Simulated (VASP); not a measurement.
# Ni (Fm-3m) in VASP: single point with r2SCAN

Aim: the single point of Ni with r2SCAN.

All numbers are computed with VASP 6.6.1; they aren't measurements. Logs are shortened: lines on timing, memory, paths and dates and some standing lists are left out, and cuts for length are marked.

## (1) The cell of the first run

It takes space group Fm-3m (No. 225, cubic). The conventional cell has a = 3.536 Å, b = 3.536 Å, c = 3.536 Å, α = 90.00°, β = 90.00°, γ = 90.00°. Ni (site symmetry m-3m) has 12 Ni at 2.50 Å within 3.3 Å.

## (2) Single point, r2SCAN, collinear spin, antiferromagnetic start

Input file POSCAR:

```
Ni
1.0
    0.0000000000      1.7679500000      1.7679500000
    1.7679500000      0.0000000000      1.7679500000
    3.5359000000      3.5359000000      0.0000000000
Ni
2
Direct
    0.0000000000      0.0000000000      0.0000000000
    0.0000000000      0.0000000000      0.5000000000
```

Input file INCAR.step1:

```
SYSTEM = Ni
PREC = Accurate
ENCUT = 520
ISMEAR = -1
SIGMA = 0.1
LREAL = .False.
LASPH = .True.
NELM = 150
ISPIN = 2
MAGMOM = 1.3 -1.3
LMAXMIX = 4
ISYM = 0
NBANDS = 21
GGA = PE
ALGO = Normal
EDIFF = 1E-4
LWAVE = .True.
LCHARG = .False.
```

Input file INCAR.step2:

```
SYSTEM = Ni
PREC = Accurate
ENCUT = 520
EDIFF = 1E-6
ISMEAR = -1
SIGMA = 0.1
LREAL = .False.
LASPH = .True.
NELM = 150
ALGO = Normal
ISIF = 2
LWAVE = .False.
LCHARG = .False.
ISPIN = 2
MAGMOM = 1.3 -1.3
LORBIT = 11
LMAXMIX = 4
METAGGA = R2SCAN
LMIXTAU = .True.
ISYM = 0
NBANDS = 21
ISTART = 1
```

Input file KPOINTS:

```
regular mesh
0
Gamma
  13 13 7
  0 0 0
```

Potentials or basis: VASP PAW PBE potentials, release 64 (Ni).

Run with:

```console
$ cat potpaw_PBE.64/Ni/POTCAR > POTCAR
$ cp INCAR.step1 INCAR
$ mpirun -np 1 vasp_std > vasp.out
$ cp INCAR.step2 INCAR
$ mpirun -np 1 vasp_std > vasp.out
```

OUTCAR:

```text
SYSTEM = Ni
   PREC = Accurate
   ENCUT = 520
   EDIFF = 1E-6
   ISMEAR = -1
   LREAL = .False.
   LASPH = .True.
   NELM = 150
   ISIF = 2
   ISPIN = 2
   LORBIT = 11
   METAGGA = R2SCAN
   ISYM = 0
   ISTART = 1

 ion  position               nearest neighbor table
   1  0.000  0.000  0.000-   2 2.50   2 2.50   2 2.50   2 2.50   2 2.50   2 2.50
   2  0.000  0.000  0.500-   1 2.50   1 2.50   1 2.50   1 2.50   1 2.50   1 2.50

IMPORTANT INFORMATION: All symmetrisations will be switched off!
NOSYMM: (Re-)initialisation of all symmetry stuff for point group C_1.

----------------------------------------------------------------------------------------

                                     Primitive cell

  volume of cell :      22.1040

  direct lattice vectors                    reciprocal lattice vectors
     0.000000000  1.767950000  1.767950000    -0.282813428  0.282813428  0.282813428
     1.767950000  0.000000000  1.767950000     0.282813428 -0.282813428  0.282813428
     3.535900000  3.535900000  0.000000000     0.141406714  0.141406714 -0.141406714

  length of vectors
     2.500258868  2.500258868  5.000517735     0.489847226  0.489847226  0.244923613

  position of ions in fractional coordinates (direct lattice)
     0.000000000  0.000000000  0.000000000
     0.000000000  0.000000000  0.500000000

  ion indices of the primitive-cell ions
   primitive index   ion index
                 1           1
                 2           2

----------------------------------------------------------------------------------------

 KPOINTS: regular mesh

Automatic generation of k-mesh.
 Grid dimensions read from file:
 generate k-points for:   13   13    7

 Generating k-lattice:

  Cartesian coordinates                     Fractional coordinates (reciprocal lattice)
    -0.021754879  0.021754879  0.021754879     0.076923077  0.000000000  0.000000000
     0.021754879 -0.021754879  0.021754879     0.000000000  0.076923077  0.000000000
     0.020200959  0.020200959 -0.020200959     0.000000000  0.000000000  0.142857143

  Length of vectors
     0.037680556  0.037680556  0.034989088

  Shift w.r.t. Gamma in fractional coordinates (k-lattice)
     0.000000000  0.000000000  0.000000000

 -----------------------------------------------------------------------------
|                                                                             |
|           W    W    AA    RRRRR   N    N  II  N    N   GGGG   !!!           |
|           W    W   A  A   R    R  NN   N  II  NN   N  G    G  !!!           |
[... 91 lines left out ...]
  Thomas-Fermi vector in A             =   2.683189
   LORBIT       =     11    0 simple, 1 ext, 2 COOP (PROOUT), +10 PAW based schemes
   METAGGA = R2SCAN    functional components
   LHFCALC =     F    Hartree Fock is set to
   AEXX    =    0.0000 exact exchange contribution
   IVDW    =     0    specifies the selected vdW correction
   LEPSILON=     F    determine dielectric tensor
   LRPA    =     F    only Hartree local field effects (RPA)
 spin polarized calculation
  energy-cutoff  :      520.00
  volume of cell :       22.10
 maximum number of plane-waves:       609
   NGX =  9   NGY =  9   NGZ = 19

 number of electron      20.0000019 magnetization      -0.0003046

 number of electron      20.0000019 magnetization       0.0000612

 Free energy of the ion-electron system (eV)
  ---------------------------------------------------
  ext. energy  EPLUGINS =         0.00000000
  ---------------------------------------------------
  free energy    TOTEN  =       -23.69938506 eV

  energy without entropy =      -23.52426438  energy(sigma->0) =      -23.61182472

 E-fermi :   8.7654     XC(G=0): -14.2461

 val. band max:        8.7642997674   @ k =  -0.3846   0.0769   0.2857
 cond. band min:       8.7659953885   @ k =   0.4615   0.4615   0.4286
 fundamental gap:      0.0016956210
 Fermi energy:         8.7653595996

 spin component 1

 k-point     1 :       0.0000    0.0000    0.0000
  band No.  band energies     occupation
      1      -0.2909      1.00000
      2       4.3066      1.00000
      3       6.8262      1.00000
      4       6.8267      1.00000
      5       6.9172      1.00000
      6       6.9179      1.00000
[... 565 lines left out ...]
     20      35.9461      0.00000
     21      38.3776      0.00000

 [... further k-points ...]

 spin component 2

 k-point     1 :       0.0000    0.0000    0.0000
  band No.  band energies     occupation
      1      -0.2909      1.00000
      2       4.3066      1.00000
      3       6.8263      1.00000
      4       6.8266      1.00000
      5       6.9172      1.00000
      6       6.9180      1.00000
[... 565 lines left out ...]
     20      35.9461      0.00000
     21      38.3776      0.00000

 [... further k-points ...]

------------------------ aborting loop because EDIFF is reached ----------------------------------------

  FORCE on cell =-STRESS in cart. coord.  units (eV):
  Direction    XX          YY          ZZ          XY          YZ          ZX
  --------------------------------------------------------------------------------------
  -------------------------------------------------------------------------------------
  Total       -1.5205653     -1.5205653     -1.5330477     -0.0035438     -0.0063023     -0.0063020
  in kB     -110.2162781   -110.2162760   -111.1210500     -0.2568711     -0.4568166     -0.4567944
  external PRESSURE =    -110.5178680 kB  Pullay stress =       0.0000000 kB

 VOLUME and BASIS-vectors are now :
 -----------------------------------------------------------------------------
  energy-cutoff  :      520.00
  volume of cell :       22.10
      direct lattice vectors                 reciprocal lattice vectors
     0.000000000  1.767950000  1.767950000    -0.282813428  0.282813428  0.282813428
     1.767950000  0.000000000  1.767950000     0.282813428 -0.282813428  0.282813428
     3.535900000  3.535900000  0.000000000     0.141406714  0.141406714 -0.141406714

 POSITION                                       TOTAL-FORCE (eV/Angst)
 -----------------------------------------------------------------------------------
      0.00000      0.00000      0.00000         0.000000     -0.000000      0.000000
      1.76795      1.76795      0.00000        -0.000000      0.000000     -0.000000
 -----------------------------------------------------------------------------------
    total drift:                               -0.000000      0.000000     -0.000000

  FREE ENERGIE OF THE ION-ELECTRON SYSTEM (eV)
  ---------------------------------------------------
  free  energy   TOTEN  =       -23.6993850600 eV

  energy  without entropy=      -23.5242643841  energy(sigma->0) =      -23.61182472

 total charge

# of ion       s       p       d       tot
------------------------------------------
    1        0.499   0.491   8.334   9.324
    2        0.499   0.491   8.334   9.324
--------------------------------------------------
tot          0.998   0.982  16.668  18.649

 magnetization (x)

# of ion       s       p       d       tot
------------------------------------------
    1       -0.000  -0.000   0.009   0.009
    2        0.000   0.000  -0.009  -0.008
--------------------------------------------------
tot         -0.000  -0.000   0.000   0.000
```

OUTCAR.step1:

```text
SYSTEM = Ni
   PREC = Accurate
   ENCUT = 520
   ISMEAR = -1
   LREAL = .False.
   LASPH = .True.
[... 1366 lines left out ...]
      0.00000      0.00000      0.00000         0.000001      0.000000      0.000001
      1.76795      1.76795      0.00000        -0.000001     -0.000000     -0.000001
 -----------------------------------------------------------------------------------
    total drift:                               -0.000003      0.000004     -0.000003

  FREE ENERGIE OF THE ION-ELECTRON SYSTEM (eV)
  ---------------------------------------------------
  free  energy   TOTEN  =       -10.9233476045 eV

  energy  without entropy=      -10.7426393325  energy(sigma->0) =      -10.83299347
```

OSZICAR.step1:

```text
N       E                     dE             d eps       ncg     rms          rms(c)
DAV:   1     0.974535855231E+02    0.97454E+02   -0.88487E+03 53994   0.134E+03
DAV:   2    -0.702239396525E+01   -0.10448E+03   -0.96320E+02 51053   0.234E+02
DAV:   3    -0.127871301410E+02   -0.57647E+01   -0.55683E+01 56781   0.635E+01
DAV:   4    -0.128647899764E+02   -0.77660E-01   -0.77587E-01 56821   0.684E+00
DAV:   5    -0.128671456489E+02   -0.23557E-02   -0.23555E-02 56836   0.118E+00    0.143E+01
DAV:   6    -0.116207570581E+02    0.12464E+01   -0.83226E+00 58762   0.585E+01    0.890E+00
DAV:   7    -0.109378152644E+02    0.68294E+00   -0.18642E+00 58426   0.248E+01    0.259E+00
DAV:   8    -0.109236668652E+02    0.14148E-01   -0.61399E-02 72971   0.367E+00    0.105E+00
DAV:   9    -0.109242711755E+02   -0.60431E-03   -0.17939E-02 74696   0.195E+00    0.874E-01
DAV:  10    -0.109221134654E+02    0.21577E-02   -0.11226E-02 71248   0.196E+00    0.424E-01
DAV:  11    -0.109224728620E+02   -0.35940E-03   -0.95362E-03 73699   0.155E+00    0.195E-01
DAV:  12    -0.109226204543E+02   -0.14759E-03   -0.32116E-04 37805   0.207E-01    0.169E-01
DAV:  13    -0.109231455967E+02   -0.52514E-03   -0.70912E-03 66330   0.118E+00    0.107E-01
DAV:  14    -0.109233324033E+02   -0.18681E-03   -0.11969E-03 36305   0.460E-01    0.970E-02
DAV:  15    -0.109233476045E+02   -0.15201E-04   -0.18708E-04 38734   0.125E-01
   1 F= -.10923348E+02 E0= -.10832993E+02  d E =-.180708E+00  mag=     0.0096
```

It took 88 min on 1 thread of Oxide Virtual Turin-like, shared host; peak memory 0.43 GiB.

Results:

- Free energy: -23.6994 eV
- Pressure: -11.1 GPa
- Band gap on the k mesh: zero (filled and empty bands overlap)
- Net moment: 0.00 μB per cell
- Valence electrons inside the program's atomic spheres: Ni 9.32

Stress tensor (GPa, compression positive):
```
-11.02  -0.03  -0.05
 -0.03 -11.02  -0.05
 -0.05  -0.05 -11.11
```

Levels at points of the mesh, in eV from the Fermi level:
Spin up:
```csv
k point,band 7,band 8,band 9,band 10,band 11,band 12,band 13,band 14
"(0.00, 0.00, 0.00)",-1.84,-0.83,-0.83,-0.13,-0.05,-0.05,6.23,23.11
```
Spin down:
```tsv
k point	band 7	band 8	band 9	band 10	band 11	band 12	band 13	band 14
(0.00, 0.00, 0.00)	-1.84	-0.83	-0.83	-0.13	-0.05	-0.05	6.23	23.11
```

Caveat: the cell stands under tension; the moments typed at the start vanished in this run; the PAW data sets were made with another functional, which shifts forces and pressure a little.
